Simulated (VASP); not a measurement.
# BeH2 (Fm-3m) in VASP: a series of runs

Runs on BeH2. Level: r2SCAN. Tasks: single point.

All numbers are computed with VASP 6.6.1; they aren't measurements. Logs are shortened: lines on timing, memory, paths and dates and some standing lists are left out, and cuts for length are marked.

### Step 1. The cell of the first run

The structure is cubic, space group Fm-3m (No. 225). Conventional cell: a = 3.950 Å, b = 3.950 Å, c = 3.950 Å, α = 90.00°, β = 90.00°, γ = 90.00°. Within 2.3 Å of Be (site symmetry m-3m) lie 8 H at 1.71 Å. H (site symmetry -43m) has 4 Be at 1.71 Å and 6 H at 1.97 Å within 2.3 Å.

### Step 2. Single point, r2SCAN

POSCAR reads:

```
BeH2
1.0
    0.0000000000      1.9749473532      1.9749473532
    1.9749473532      0.0000000000      1.9749473532
    1.9749473532      1.9749473532      0.0000000000
Be H
1 2
Direct
    0.0000000000      0.0000000000      0.0000000000
    0.2500000000      0.2500000000      0.2500000000
    0.7500000000      0.7500000000      0.7500000000
```

INCAR.step1 reads:

```
SYSTEM = BeH2
PREC = Accurate
ENCUT = 520
ISMEAR = -1
SIGMA = 0.02
LREAL = .False.
LASPH = .True.
NELM = 80
NBANDS = 9
GGA = PE
ALGO = Normal
EDIFF = 1E-4
LWAVE = .True.
LCHARG = .False.
```

INCAR.step2 reads:

```
SYSTEM = BeH2
PREC = Accurate
ENCUT = 520
EDIFF = 1E-6
ISMEAR = -1
SIGMA = 0.02
LREAL = .False.
LASPH = .True.
NELM = 80
ALGO = Normal
ISIF = 2
LWAVE = .False.
LCHARG = .False.
METAGGA = R2SCAN
LMIXTAU = .True.
NBANDS = 9
ISTART = 1
```

KPOINTS reads:

```
Automatic mesh
0
Gamma
  8 8 8
  0 0 0
```

Potentials or basis: VASP PAW PBE potentials, release 64 (Be, H).

Run with:

```
$ cat potpaw_PBE.64/Be/POTCAR potpaw_PBE.64/H/POTCAR > POTCAR
$ cp INCAR.step1 INCAR
$ mpirun -np 1 vasp_std > vasp.out
$ cp INCAR.step2 INCAR
$ mpirun -np 1 vasp_std > vasp.out
```

OUTCAR:

```text
SYSTEM = BeH2
   PREC = Accurate
   ENCUT = 520
   EDIFF = 1E-6
   ISMEAR = -1
   LREAL = .False.
   LASPH = .True.
   NELM = 80
   ISIF = 2
   METAGGA = R2SCAN
   ISTART = 1

 ion  position               nearest neighbor table
   1  0.000  0.000  0.000-
   2  0.250  0.250  0.250-
   3  0.750  0.750  0.750-

  LATTYP: Found a face centered cubic cell.
 ALAT       =     3.9498947064

  Lattice vectors:

 A1 = (   0.0000000000,   1.9749473532,   1.9749473532)
 A2 = (   1.9749473532,   0.0000000000,   1.9749473532)
 A3 = (   1.9749473532,   1.9749473532,   0.0000000000)

Analysis of symmetry for initial positions (statically):
=====================================================================
 Subroutine PRICEL returns:
 Original cell was already a primitive cell.

 Routine SETGRP: Setting up the symmetry group for a
 face centered cubic supercell.

 Subroutine GETGRP returns: Found 48 space group operations
 (whereof 48 operations were pure point group operations)
 out of a pool of 48 trial point group operations.

The static configuration has the point symmetry O_h .

Analysis of symmetry for dynamics (positions and initial velocities):
=====================================================================
 Subroutine PRICEL returns:
 Original cell was already a primitive cell.

 Routine SETGRP: Setting up the symmetry group for a
 face centered cubic supercell.

 Subroutine GETGRP returns: Found 48 space group operations
 (whereof 48 operations were pure point group operations)
 out of a pool of 48 trial point group operations.

The dynamic configuration has the point symmetry O_h .

 Subroutine INISYM returns: Found 48 space group operations
 (whereof 48 operations are pure point group operations),
 and found     1 'primitive' translations

----------------------------------------------------------------------------------------

                                     Primitive cell

  volume of cell :      15.4062

  direct lattice vectors                    reciprocal lattice vectors
     0.000000000  1.974947353  1.974947353    -0.253171306  0.253171306  0.253171306
     1.974947353  0.000000000  1.974947353     0.253171306 -0.253171306  0.253171306
     1.974947353  1.974947353  0.000000000     0.253171306  0.253171306 -0.253171306

  length of vectors
     2.792997332  2.792997332  2.792997332     0.438505564  0.438505564  0.438505564

  position of ions in fractional coordinates (direct lattice)
     0.000000000  0.000000000  0.000000000
     0.250000000  0.250000000  0.250000000
     0.750000000  0.750000000  0.750000000

  ion indices of the primitive-cell ions
   primitive index   ion index
                 1           1
                 2           2
                 3           3

----------------------------------------------------------------------------------------

 KPOINTS: Automatic mesh

Automatic generation of k-mesh.
 Grid dimensions read from file:
 generate k-points for:    8    8    8

 Generating k-lattice:

  Cartesian coordinates                     Fractional coordinates (reciprocal lattice)
    -0.031646413  0.031646413  0.031646413     0.125000000  0.000000000  0.000000000
     0.031646413 -0.031646413  0.031646413     0.000000000  0.125000000  0.000000000
     0.031646413  0.031646413 -0.031646413     0.000000000  0.000000000  0.125000000

  Length of vectors
     0.054813196  0.054813196  0.054813196

  Shift w.r.t. Gamma in fractional coordinates (k-lattice)
     0.000000000  0.000000000  0.000000000

 Subroutine IBZKPT returns following result:
 ===========================================

 Found     29 irreducible k-points:

 Following reciprocal coordinates:
            Coordinates               Weight
  0.000000  0.000000  0.000000      1.000000
  0.125000  0.000000  0.000000      8.000000
  0.250000  0.000000  0.000000      8.000000
  0.375000  0.000000  0.000000      8.000000
  0.500000  0.000000  0.000000      4.000000
  0.125000  0.125000  0.000000      6.000000
[... 16 lines left out ...]
  0.500000  0.250000  0.125000     48.000000
 -0.375000  0.250000  0.125000     24.000000
 [... further k-points ...]
   k-points           NKPTS =     29   k-points in BZ     NKDIM =     29   number of bands    NBANDS=      9
   number of dos      NEDOS =    301   number of ions     NIONS =      3
   total plane-waves  NPLWV =  13824
   dimension x,y,z NGX =    24 NGY =   24 NGZ =   24
   dimension x,y,z NGXF=    48 NGYF=   48 NGZF=   48
   ions per type =               1   2
   NGX,Y,Z   is equivalent  to a cutoff of  14.29, 14.29, 14.29 a.u.
   NGXF,Y,Z  is equivalent  to a cutoff of  28.57, 28.57, 28.57 a.u.
 SYSTEM =  BeH2
   PREC   = accura    normal or accurate (medium, high low for compatibility)
   ISTART =      1    job   : 0-new  1-cont  2-samecut
   ICHARG =      0    charge: 1-file 2-atom 10-const
   ISPIN  =      1    spin polarized calculation?
   LNONCOLLINEAR =      F non collinear calculations
   LSORBIT =      F    spin-orbit coupling
   LASPH  =      T    aspherical Exc in radial PAW
   ENCUT  =  520.0 eV  38.22 Ry    6.18 a.u.   5.19  5.19  5.19*2*pi/ulx,y,z
   NELM   =     80;   NELMIN=  2; NELMDL=  0     # of ELM steps
   EDIFF  = 0.1E-05   stopping-criterion for ELM
   LREAL  =      F    real-space projection
   EDIFFG = 0.1E-04   stopping-criterion for IOM
   NSW    =      0    number of steps for IOM
   IBRION =     -1    ionic relax: 0-MD 1-quasi-New 2-CG
   NFREE  =      0    steps in history (QN), initial steepest desc. (CG)
   ISIF   =      2    stress and relaxation
   ISYM   =      2    0-nonsym 1-usesym 2-fastsym
   POTIM  = 0.5000    time-step for ionic-motion
   TEBEG  =    0.0;   TEEND  =   0.0 temperature during run
   PSTRESS=    0.0 pullay stress
   NELECT =       4.0000    total number of electrons
   NUPDOWN=      -1.0000    fix difference up-down
   EMIN   =  10.00;   EMAX   =-10.00  energy-range for DOS
   EFERMI =   0.00;   METHOD = LEGACY
   ISMEAR =    -1;   SIGMA  =   0.02  broadening in eV -4-tet -1-fermi 0-gaus
   EFERMI_NEDOS =   21; number of points for ismear=-14 and -15
   IALGO  =     38    algorithm
   IMIX   =      4    mixing-type and parameters
     AMIX     =   0.40;   BMIX     =  1.00
     AMIX_MAG =   1.60;   BMIX_MAG =  1.00
  volume/ion in A,a.u.               =       5.14        34.66
  Fermi-wavevector in a.u.,A,eV,Ry     =   1.044390  1.973611 14.840557  1.090750
  Thomas-Fermi vector in A             =   2.179140
   LORBIT       =      0    0 simple, 1 ext, 2 COOP (PROOUT), +10 PAW based schemes
   METAGGA = R2SCAN    functional components
   LHFCALC =     F    Hartree Fock is set to
   AEXX    =    0.0000 exact exchange contribution
   IVDW    =     0    specifies the selected vdW correction
   LEPSILON=     F    determine dielectric tensor
   LRPA    =     F    only Hartree local field effects (RPA)
 non-spin polarized calculation
  energy-cutoff  :      520.00
  volume of cell :       15.41
 maximum number of plane-waves:       428
 NGX is ok and might be reduce to    24
   NGX = 11   NGY = 11   NGZ = 11

 number of electron       3.9999999 magnetization

 Free energy of the ion-electron system (eV)
  ---------------------------------------------------
  ext. energy  EPLUGINS =         0.00000000
  ---------------------------------------------------
  free energy    TOTEN  =        -9.87166418 eV

  energy without entropy =       -9.87051376  energy(sigma->0) =       -9.87108897

 E-fermi :   5.5846     XC(G=0): -10.6586

 val. band max:        5.5622854918   @ k =  -0.2500   0.5000   0.2500
 cond. band min:       5.6291788780   @ k =   0.2500   0.1250   0.0000
 fundamental gap:      0.0668933862
 Fermi energy:         5.5845786197

 k-point     1 :       0.0000    0.0000    0.0000
  band No.  band energies     occupation
      1      -9.3821      2.00000
      2       9.3807      0.00000
      3      15.9345      0.00000
      4      15.9345      0.00000
      5      15.9345      0.00000
      6      20.8544      0.00000
      7      20.8544      0.00000
      8      20.8544      0.00000
      9      26.6335      0.00000

 k-point     2 :       0.1250    0.0000    0.0000
  band No.  band energies     occupation
      1      -8.9909      2.00000
      2       8.0242      0.00000
      3      14.2989      0.00000
      4      15.2553      0.00000
      5      15.2553      0.00000
      6      21.9048      0.00000
      7      21.9048      0.00000
      8      23.5353      0.00000
      9      25.3831      0.00000

 k-point     3 :       0.2500    0.0000    0.0000
  band No.  band energies     occupation
      1      -7.8183      2.00000
      2       4.3648      2.00000
      3      14.1732      0.00000
      4      14.2619      0.00000
      5      14.2619      0.00000
      6      21.0342      0.00000
      7      22.2175      0.00000
      8      22.2175      0.00000
      9      28.0721      0.00000

 k-point     4 :       0.3750    0.0000    0.0000
  band No.  band energies     occupation
      1      -5.8755      2.00000
      2       0.4087      2.00000
      3      13.6465      0.00000
      4      13.6465      0.00000
      5      15.2606      0.00000
      6      18.6924      0.00000
      7      20.9054      0.00000
      8      20.9054      0.00000
      9      29.7594      0.00000
[... 205 lines left out ...]
 k-point    22 :       0.3750    0.2500    0.1250
  band No.  band energies     occupation
      1      -6.8218      2.00000
      2       3.7386      2.00000
      3       9.8894      0.00000
      4      12.5579      0.00000
      5      14.0965      0.00000
      6      18.5585      0.00000
      7      24.4124      0.00000
      8      26.0130      0.00000
      9      29.5111      0.00000

 k-point    23 :       0.5000    0.2500    0.1250
  band No.  band energies     occupation
      1      -4.9441      2.00000
      2       0.7583      2.00000
      3       8.8960      0.00000
      4      10.5775      0.00000
      5      15.4157      0.00000
      6      18.1248      0.00000
      7      23.8488      0.00000
      8      26.8074      0.00000
      9      29.3207      0.00000

 k-point    24 :      -0.3750    0.2500    0.1250
  band No.  band energies     occupation
      1      -2.6924      2.00000
      2      -1.9978      2.00000
      3       9.2271      0.00000
      4       9.3099      0.00000
      5      15.9731      0.00000
      6      17.9557      0.00000
      7      24.6093      0.00000
      8      25.2034      0.00000
      9      30.3024      0.00000

 [... further k-points ...]
[... 5 lines left out ...]
  --------------------------------------------------------------------------------------
  -------------------------------------------------------------------------------------
  Total       -0.0637456     -0.0637456     -0.0637456     -0.0000000      0.0000000      0.0000000
  in kB       -6.6292490     -6.6292490     -6.6292490     -0.0000000      0.0000000      0.0000000
  external PRESSURE =      -6.6292490 kB  Pullay stress =       0.0000000 kB

 VOLUME and BASIS-vectors are now :
 -----------------------------------------------------------------------------
  energy-cutoff  :      520.00
  volume of cell :       15.41
      direct lattice vectors                 reciprocal lattice vectors
     0.000000000  1.974947353  1.974947353    -0.253171306  0.253171306  0.253171306
     1.974947353  0.000000000  1.974947353     0.253171306 -0.253171306  0.253171306
     1.974947353  1.974947353  0.000000000     0.253171306  0.253171306 -0.253171306

 POSITION                                       TOTAL-FORCE (eV/Angst)
 -----------------------------------------------------------------------------------
      0.00000      0.00000      0.00000        -0.000000     -0.000000      0.000000
      0.98747      0.98747      0.98747         0.000000      0.000000      0.000000
      2.96242      2.96242      2.96242        -0.000000     -0.000000     -0.000000
 -----------------------------------------------------------------------------------
    total drift:                                0.000000      0.000000      0.000000

  FREE ENERGIE OF THE ION-ELECTRON SYSTEM (eV)
  ---------------------------------------------------
  free  energy   TOTEN  =        -9.8716641843 eV

  energy  without entropy=       -9.8705137581  energy(sigma->0) =       -9.87108897
```

Run time: 20 s. Hardware: 1 thread of Intel Xeon 6975P-C, shared host; peak memory 0.13 GiB.

Results:

```
Free energy            : -9.8717 eV
Pressure               : -0.7 GPa
Band gap on the k mesh : zero (band 2 reaches 9.38 eV, above the bottom of band 3 at 4.57 eV)
```

Levels at points of the mesh, in eV from the Fermi level:
```tsv
k point	band 1	band 2	band 3	band 4	band 5	band 6
(0.00, 0.00, 0.00)	-14.97	3.80	10.35	10.35	10.35	15.27
(0.50, 0.00, 0.00)	-9.21	-8.15	7.87	7.87	11.23	11.23
(0.50, 0.50, 0.00)	-9.20	-1.73	-1.01	3.29	3.29	11.48
```

Caveat: the PAW data sets were made with another functional, which shifts forces and pressure a little.

### Step 3. Single point, r2SCAN

POSCAR is that of step 2.

INCAR.step1 reads:

```
  PREC = Accurate
  ENCUT = 520
  ISMEAR = -1
  SIGMA = 0.02
  LREAL = F
  LASPH = T
  NELM = 60
  NBANDS = 9
  GGA = PE
  ALGO = Normal
  EDIFF = 1E-4
  LWAVE = T
  LCHARG = F
```

INCAR.step2 reads:

```
  PREC = Accurate
  ENCUT = 520
  EDIFF = 1E-6
  ISMEAR = -1
  SIGMA = 0.02
  LREAL = F
  LASPH = T
  NELM = 60
  ALGO = Normal
  ISIF = 2
  LWAVE = F
  LCHARG = F
  METAGGA = R2SCAN
  LMIXTAU = T
  NBANDS = 9
  ISTART = 1
```

KPOINTS reads:

```
regular mesh
0
Gamma
  8 8 8
```

Potentials or basis: VASP PAW PBE potentials, release 64 (Be, H).

Run with:

```
$ cat potpaw_PBE.64/Be/POTCAR potpaw_PBE.64/H/POTCAR > POTCAR
$ cp INCAR.step1 INCAR
$ mpirun -np 1 vasp_std > vasp.out
$ cp INCAR.step2 INCAR
$ mpirun -np 1 vasp_std > vasp.out
```

Wall time 18 s (1 thread of Intel Xeon 6975P-C, shared host); peak memory 0.13 GiB.

Results (log left out):

* Free energy: -9.8717 eV
* Pressure: -0.7 GPa
* Band gap on the k mesh: zero (band 2 reaches 9.38 eV, above the bottom of band 3 at 4.57 eV)

Levels at points of the mesh, in eV from the Fermi level:
| k point | band 1 | band 2 | band 3 | band 4 | band 5 | band 6 |
| --- | --- | --- | --- | --- | --- | --- |
| (0.00, 0.00, 0.00) | -14.97 | 3.80 | 10.35 | 10.35 | 10.35 | 15.27 |
| (0.50, 0.00, 0.00) | -9.21 | -8.15 | 7.87 | 7.87 | 11.23 | 11.23 |
| (0.50, 0.50, 0.00) | -9.20 | -1.73 | -1.01 | 3.29 | 3.29 | 11.48 |

Caveat: the PAW data sets were made with another functional, which shifts forces and pressure a little.
